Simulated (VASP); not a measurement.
# HfGe (Pm-3m) in VASP: settings compared, part 2 of 2

VASP 6.6.1.

## Step 4: Single point, PBE

INCAR reads:

```
SYSTEM = HfGe
  PREC = Accurate
  ENCUT = 500
  EDIFF = 1E-6
  ISMEAR = -1
  SIGMA = 0.03
  LREAL = .FALSE.
  LASPH = .TRUE.
  NELM = 120
  ALGO = Normal
  ISIF = 2
  LWAVE = .FALSE.
  LCHARG = .FALSE.
  GGA = PE
  NBANDS = 19
  GGA_COMPAT = .FALSE.
```

KPOINTS reads:

```
Automatic mesh
0
G
  5 5 5
  0 0 0
```

POSCAR reads:

```
HfGe
1.0
    3.5008378700      0.0000000000      0.0000000000
    0.0000000000      3.5008378700      0.0000000000
    0.0000000000      0.0000000000      3.5008378700
Hf Ge
1 1
Direct
    0.0000000000      0.0000000000      0.0000000000
    0.5000000000      0.5000000000      0.5000000000
```

Potentials or basis: VASP PAW PBE potentials, release 64 (Hf_pv, Ge_d).

Launch:

```console
> cat potpaw_PBE.64/Hf_pv/POTCAR potpaw_PBE.64/Ge_d/POTCAR > POTCAR
> mpirun -np 1 vasp_std > vasp.out
```

OUTCAR:

```text
SYSTEM = HfGe
   PREC = Accurate
   ENCUT = 500
   EDIFF = 1E-6
   ISMEAR = -1
   LREAL = .FALSE.
   LASPH = .TRUE.
   NELM = 120
   ISIF = 2
   GGA = PE

 ion  position               nearest neighbor table
   1  0.000  0.000  0.000-   2 3.03   2 3.03   2 3.03   2 3.03   2 3.03   2 3.03   2 3.03   2 3.03

   2  0.500  0.500  0.500-   1 3.03   1 3.03   1 3.03   1 3.03   1 3.03   1 3.03   1 3.03   1 3.03

  LATTYP: Found a simple cubic cell.
 ALAT       =     3.5008378700

  Lattice vectors:

 A1 = (   3.5008378700,   0.0000000000,   0.0000000000)
 A2 = (   0.0000000000,   3.5008378700,   0.0000000000)
 A3 = (   0.0000000000,   0.0000000000,   3.5008378700)

Analysis of symmetry for initial positions (statically):
=====================================================================
 Subroutine PRICEL returns:
 Original cell was already a primitive cell.

 Routine SETGRP: Setting up the symmetry group for a
 simple cubic supercell.

 Subroutine GETGRP returns: Found 48 space group operations
 (whereof 48 operations were pure point group operations)
 out of a pool of 48 trial point group operations.

The static configuration has the point symmetry O_h .

Analysis of symmetry for dynamics (positions and initial velocities):
=====================================================================
 Subroutine PRICEL returns:
 Original cell was already a primitive cell.

 Routine SETGRP: Setting up the symmetry group for a
 simple cubic supercell.

 Subroutine GETGRP returns: Found 48 space group operations
 (whereof 48 operations were pure point group operations)
 out of a pool of 48 trial point group operations.

The dynamic configuration has the point symmetry O_h .

 Subroutine INISYM returns: Found 48 space group operations
 (whereof 48 operations are pure point group operations),
 and found     1 'primitive' translations

----------------------------------------------------------------------------------------

                                     Primitive cell

  volume of cell :      42.9058

  direct lattice vectors                    reciprocal lattice vectors
     3.500837870  0.000000000  0.000000000     0.285645905  0.000000000  0.000000000
     0.000000000  3.500837870  0.000000000     0.000000000  0.285645905  0.000000000
     0.000000000  0.000000000  3.500837870     0.000000000  0.000000000  0.285645905

  length of vectors
     3.500837870  3.500837870  3.500837870     0.285645905  0.285645905  0.285645905

  position of ions in fractional coordinates (direct lattice)
     0.000000000  0.000000000  0.000000000
     0.500000000  0.500000000  0.500000000

  ion indices of the primitive-cell ions
   primitive index   ion index
                 1           1
                 2           2

----------------------------------------------------------------------------------------

 KPOINTS: Automatic mesh

Automatic generation of k-mesh.
 Grid dimensions read from file:
 generate k-points for:    5    5    5

 Generating k-lattice:

  Cartesian coordinates                     Fractional coordinates (reciprocal lattice)
     0.057129181  0.000000000  0.000000000     0.200000000  0.000000000  0.000000000
     0.000000000  0.057129181  0.000000000     0.000000000  0.200000000  0.000000000
     0.000000000  0.000000000  0.057129181     0.000000000  0.000000000  0.200000000

  Length of vectors
     0.057129181  0.057129181  0.057129181

  Shift w.r.t. Gamma in fractional coordinates (k-lattice)
     0.000000000  0.000000000  0.000000000

 Subroutine IBZKPT returns following result:
 ===========================================

 Found     10 irreducible k-points:

 Following reciprocal coordinates:
            Coordinates               Weight
  0.000000  0.000000  0.000000      1.000000
  0.200000  0.000000  0.000000      6.000000
  0.400000  0.000000  0.000000      6.000000
  0.200000  0.200000  0.000000     12.000000
  0.400000  0.200000  0.000000     24.000000
  0.400000  0.400000  0.000000     12.000000
  0.200000  0.200000  0.200000      8.000000
  0.400000  0.200000  0.200000     24.000000
  0.400000  0.400000  0.200000     24.000000
  0.400000  0.400000  0.400000      8.000000
   k-points           NKPTS =     10   k-points in BZ     NKDIM =     10   number of bands    NBANDS=     19
   number of dos      NEDOS =    301   number of ions     NIONS =      2
   total plane-waves  NPLWV =  21952
   dimension x,y,z NGX =    28 NGY =   28 NGZ =   28
   dimension x,y,z NGXF=    56 NGYF=   56 NGZF=   56
   ions per type =               1   1
   NGX,Y,Z   is equivalent  to a cutoff of  13.30, 13.30, 13.30 a.u.
   NGXF,Y,Z  is equivalent  to a cutoff of  26.59, 26.59, 26.59 a.u.
 SYSTEM =  HfGe
   PREC   = accura    normal or accurate (medium, high low for compatibility)
   ISTART =      0    job   : 0-new  1-cont  2-samecut
   ICHARG =      2    charge: 1-file 2-atom 10-const
   ISPIN  =      1    spin polarized calculation?
   LNONCOLLINEAR =      F non collinear calculations
   LSORBIT =      F    spin-orbit coupling
   LASPH  =      T    aspherical Exc in radial PAW
   ENCUT  =  500.0 eV  36.75 Ry    6.06 a.u.   6.38  6.38  6.38*2*pi/ulx,y,z
   NELM   =    120;   NELMIN=  2; NELMDL= -5     # of ELM steps
   EDIFF  = 0.1E-05   stopping-criterion for ELM
   LREAL  =      F    real-space projection
   EDIFFG = 0.1E-04   stopping-criterion for IOM
   NSW    =      0    number of steps for IOM
   IBRION =     -1    ionic relax: 0-MD 1-quasi-New 2-CG
   NFREE  =      0    steps in history (QN), initial steepest desc. (CG)
   ISIF   =      2    stress and relaxation
   ISYM   =      2    0-nonsym 1-usesym 2-fastsym
   POTIM  = 0.5000    time-step for ionic-motion
   TEBEG  =    0.0;   TEEND  =   0.0 temperature during run
   PSTRESS=    0.0 pullay stress
   NELECT =      24.0000    total number of electrons
   NUPDOWN=      -1.0000    fix difference up-down
   EMIN   =  10.00;   EMAX   =-10.00  energy-range for DOS
   EFERMI =   0.00;   METHOD = LEGACY
   ISMEAR =    -1;   SIGMA  =   0.03  broadening in eV -4-tet -1-fermi 0-gaus
   EFERMI_NEDOS =   21; number of points for ismear=-14 and -15
   IALGO  =     38    algorithm
   IMIX   =      4    mixing-type and parameters
     AMIX     =   0.40;   BMIX     =  1.00
     AMIX_MAG =   1.60;   BMIX_MAG =  1.00
  volume/ion in A,a.u.               =      21.45       144.77
  Fermi-wavevector in a.u.,A,eV,Ry     =   1.348880  2.549013 24.755483  1.819477
  Thomas-Fermi vector in A             =   2.476512
   LORBIT       =      0    0 simple, 1 ext, 2 COOP (PROOUT), +10 PAW based schemes
   GGA     = PE    functional components
   LHFCALC =     F    Hartree Fock is set to
   AEXX    =    0.0000 exact exchange contribution
   IVDW    =     0    specifies the selected vdW correction
   LEPSILON=     F    determine dielectric tensor
   LRPA    =     F    only Hartree local field effects (RPA)
 non-spin polarized calculation
  energy-cutoff  :      500.00
  volume of cell :       42.91
 maximum number of plane-waves:      1097
 NGX is ok and might be reduce to    28

 number of electron      23.9999985 magnetization

 Free energy of the ion-electron system (eV)
  ---------------------------------------------------
  ext. energy  EPLUGINS =         0.00000000
  ---------------------------------------------------
  free energy    TOTEN  =       -14.76737509 eV

  energy without entropy =      -14.76084565  energy(sigma->0) =      -14.76411037

 E-fermi :   5.4787     XC(G=0): -11.1092

 val. band max:        5.4170409103   @ k =   0.2000   0.2000   0.0000
 cond. band min:       5.5446077494   @ k =   0.4000   0.2000   0.0000
 fundamental gap:      0.1275668391
 Fermi energy:         5.4787137355

 k-point     1 :       0.0000    0.0000    0.0000
  band No.  band energies     occupation
      1     -25.6959      2.00000
      2     -25.6959      2.00000
      3     -25.6959      2.00000
      4     -18.7792      2.00000
      5     -18.7792      2.00000
      6     -18.7721      2.00000
[... 11 lines left out ...]
     18       9.0107      0.00000
     19      15.9524      0.00000
[... 177 lines left out ...]
 k-point    10 :       0.4000    0.4000    0.4000
  band No.  band energies     occupation
      1     -25.8085      2.00000
      2     -25.8076      2.00000
      3     -25.8076      2.00000
      4     -18.7811      2.00000
      5     -18.7787      2.00000
      6     -18.7787      2.00000
[... 11 lines left out ...]
     18      12.0556      0.00000
     19      13.2387      0.00000

------------------------ aborting loop because EDIFF is reached ----------------------------------------

  FORCE on cell =-STRESS in cart. coord.  units (eV):
  Direction    XX          YY          ZZ          XY          YZ          ZX
  --------------------------------------------------------------------------------------
  -------------------------------------------------------------------------------------
  Total       -3.1993839     -3.1993839     -3.1993839      0.0000000      0.0000000      0.0000000
  in kB     -119.4705716   -119.4705716   -119.4705716      0.0000000      0.0000000      0.0000000
  external PRESSURE =    -119.4705716 kB  Pullay stress =       0.0000000 kB

 VOLUME and BASIS-vectors are now :
 -----------------------------------------------------------------------------
  energy-cutoff  :      500.00
  volume of cell :       42.91
      direct lattice vectors                 reciprocal lattice vectors
     3.500837870  0.000000000  0.000000000     0.285645905  0.000000000  0.000000000
     0.000000000  3.500837870  0.000000000     0.000000000  0.285645905  0.000000000
     0.000000000  0.000000000  3.500837870     0.000000000  0.000000000  0.285645905

 POSITION                                       TOTAL-FORCE (eV/Angst)
 -----------------------------------------------------------------------------------
      0.00000      0.00000      0.00000         0.000000      0.000000      0.000000
      1.75042      1.75042      1.75042         0.000000      0.000000      0.000000
 -----------------------------------------------------------------------------------
    total drift:                                0.000000      0.000000      0.000000

  FREE ENERGIE OF THE ION-ELECTRON SYSTEM (eV)
  ---------------------------------------------------
  free  energy   TOTEN  =       -14.7673750939 eV

  energy  without entropy=      -14.7608456467  energy(sigma->0) =      -14.76411037
```

It took 9.4 s on 1 thread of Intel Xeon 8481C, shared host; peak memory 0.16 GiB.

Results:

```
Free energy            : -14.7674 eV
Pressure               : -11.9 GPa
Band gap on the k mesh : zero (bands 12 and 13 overlap by 1.84 eV)
```

Caveat: the cell stands under tension; spin-orbit coupling is left out, which moves the levels of the heavy elements.

## Step 5: Summary

| task | level | cell | k mesh | cutoff (eV) | smearing | grid for exact exchange (PRECFOCK) | share of exact exchange | second try | screening parameter | gap on the mesh (eV) | pressure (GPa) | relaxed volume (Å³/atom) |
| --- | --- | --- | --- | --- | --- | --- | --- | --- | --- | --- | --- | --- |
| relaxation of cell and atoms | PBE-based screened hybrid with 25 % exact exchange | relaxed | 4 × 4 × 4 | 620 | fermi-dirac 0.05 eV | Normal | 0.25 | timeout | 0.3 1/Å | none | 0.1 | 18.82 |
| relaxation of cell and atoms | PBEsol-based screened hybrid with 25 % exact exchange | relaxed | 4 × 4 × 4 | 620 | fermi-dirac 0.05 eV | Normal | 0.25 | timeout | 0.207 1/Å | none | 0.0 | 18.27 |
| single point | PBE | as given | 5 × 5 × 5 | 500 | fermi-dirac 0.03 eV | - | - | - | - | none | -11.9 | - |

Alike in all rows: potentials or basis VASP PAW PBE potentials, release 64 (Hf_pv, Ge_d); no spin polarisation.

Caveats: some runs use coarse meshes; spin-orbit coupling is left out, which moves the levels of the heavy elements; the PAW data sets were made with another functional, which shifts forces and pressure a little (at least some runs); the cell stands under tension (at least some runs).

Absolute energies hang on the potentials; compare differences alone.

The gap in the log of VASP goes by the Fermi energy; the results here count the filled bands.